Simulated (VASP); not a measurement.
Input of a VASP 6.6.1 run:

The input POSCAR:

```
BAs
1.0
    0.0000000000      2.3918677353      2.3918677353
    2.3918677353      0.0000000000      2.3918677353
    2.3918677353      2.3918677353      0.0000000000
B As
1 1
Direct
    0.0000000000      0.0000000000      0.0000000000
    0.2500000000      0.2500000000      0.2500000000
```

Contents of INCAR.step1:

```
SYSTEM = BAs
PREC = Accurate ; ENCUT = 600
EDIFF = 1E-5 ; ISMEAR = -1
SIGMA = 0.02 ; LREAL = .False.
LASPH = .True. ; NELM = 60
ALGO = Normal ; LWAVE = .True.
LCHARG = .False. ; GGA = PE
NBANDS = 11
```

Contents of INCAR.step2:

```
SYSTEM = BAs
PREC = Accurate ; ENCUT = 600
EDIFF = 1E-6 ; ISMEAR = -1
SIGMA = 0.02 ; LREAL = .False.
LASPH = .True. ; NELM = 60
ALGO = Normal ; ISIF = 3
LWAVE = .False. ; LCHARG = .False.
GGA = PE ; LHFCALC = .True.
HFSCREEN = 0.2079 ; PRECFOCK = Normal
IBRION = 2 ; NSW = 80
EDIFFG = -0.005 ; ISTART = 1
```

File KPOINTS:

```
Automatic mesh
0
Gamma
  6 6 6
  0 0 0
```

Potentials or basis: VASP PAW PBE potentials, release 64 (B, As).

The run is started by

```sh
$ cat potpaw_PBE.64/B/POTCAR potpaw_PBE.64/As/POTCAR > POTCAR
$ cp INCAR.step1 INCAR
$ mpirun -np 1 vasp_std > vasp.out
$ cp INCAR.step2 INCAR
$ mpirun -np 1 vasp_std > vasp.out
```

(1) Estimate the space group after relaxing (to 0.1 Å).

(2) Predict the band gap on the k mesh.

(3) Estimate the relaxed cell.

Answers

(1) F-43m (No. 216).

(2) 1.94 eV (least direct gap 4.12 eV).

(3) a = 3.374 Å, b = 3.374 Å, c = 3.374 Å, α = 60.00°, β = 60.00°, γ = 60.00°.

Time and hardware: the HSE06 cell relaxation behind this (2 atoms in its input) took 13 min of wall time on one MPI rank of Intel Xeon 6975P-C (Granite Rapids). The host was shared, so the time is rough.
